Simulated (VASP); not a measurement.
Wanted: the native input for a VASP 6.6.1 run.

```yaml
Task: single point
Functional: LDA
Potentials_or_basis: VASP PAW LDA potentials, release 64 (F)
Cutoff: 520 eV
k_mesh: 1 × 1 × 1
Occupations: fermi-dirac, width 0.01 eV
Spin: no spin polarisation
Dipole_correction: no
Further_INCAR_settings: ALGO = Normal; EDIFF = 1e-06; NBANDS = 14
```

The structure of F2 lies in POSCAR:

```
F
1.0
   12.0000000000      0.0000000000      0.0000000000
    0.0000000000     12.3000000000      0.0000000000
    0.0000000000      0.0000000000     12.6000000000
F
2
Direct
    0.5000000000      0.5000000000      0.4450750300
    0.5000000000      0.5000000000      0.5549249700
```

The input as run:

INCAR

```
SYSTEM = F
  PREC = Accurate
  ENCUT = 520
  EDIFF = 1E-6
  ISMEAR = -1
  SIGMA = 0.01
  LREAL = .FALSE.
  LASPH = .TRUE.
  NELM = 80
  ALGO = Normal
  ISIF = 2
  LWAVE = .FALSE.
  LCHARG = .TRUE.
  GGA = CA
  LELF = .TRUE.
  LVHAR = .TRUE.
  NBANDS = 14
```

KPOINTS

```
regular mesh
0
G
  1 1 1
  0 0 0
```

Potentials or basis: VASP PAW LDA potentials, release 64 (F).

The run is started by

```bash
$ cat potpaw_LDA.64/F/POTCAR > POTCAR
$ mpirun -np 1 vasp_gam > vasp.out
```

Results of the run:

The largest force is 0.601 eV/Å and the gap between the frontier levels is 3.70 eV.

Run time: 76 s on 1 thread of AMD EPYC 7R13 Processor (Zen 3), on a shared host, peak memory 0.77 GiB.
